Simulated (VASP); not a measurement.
Write the native input for VASP 6.6.1 that does the following.

```yaml
Task: single point
Functional: PBEsol
Potentials_or_basis: VASP PAW PBE potentials, release 64 (Mg, Se)
Cutoff: 600 eV
k_mesh: 8 × 8 × 8
Occupations: gaussian, width 0.02 eV
Spin: no spin polarisation
Dipole_correction: no
Further_INCAR_settings: ALGO = Normal; EDIFF = 1e-06; NBANDS = 11
```

The structure of MgSe lies in POSCAR:

```
MgSe
1.0
    0.0000000000      2.9646519601      2.9646519601
    2.9646519601      0.0000000000      2.9646519601
    2.9646519601      2.9646519601      0.0000000000
Mg Se
1 1
Direct
    0.0000000000      0.0000000000      0.0000000000
    0.2500000000      0.2500000000      0.2500000000
```

These files were run (other wordings do the same):

INCAR

```
SYSTEM = MgSe
ALGO = Normal ; EDIFF = 1E-6
ENCUT = 600 ; GGA = PS
GGA_COMPAT = .FALSE. ; ISIF = 2
ISMEAR = 0 ; LASPH = .TRUE.
LCHARG = .FALSE. ; LREAL = .FALSE.
LWAVE = .FALSE. ; NBANDS = 11
NELM = 120 ; PREC = Accurate
SIGMA = 0.02
```

KPOINTS

```
k-points
0
G
  8 8 8
  0 0 0
```

Potentials or basis: VASP PAW PBE potentials, release 64 (Mg, Se).

Command:

```console
$ cat potpaw_PBE.64/Mg/POTCAR potpaw_PBE.64/Se/POTCAR > POTCAR
$ mpirun -np 1 vasp_std > vasp.out
```

Results of the run:

```json
{
  "Pressure": "0.2 GPa",
  "Band gap on the k mesh": "2.54 eV"
}
```

Caveat: the PAW data sets were made with another functional, which shifts forces and pressure a little.

It took 18 s on 1 thread of AMD EPYC 7R13, on a shared host, peak memory 0.21 GiB.
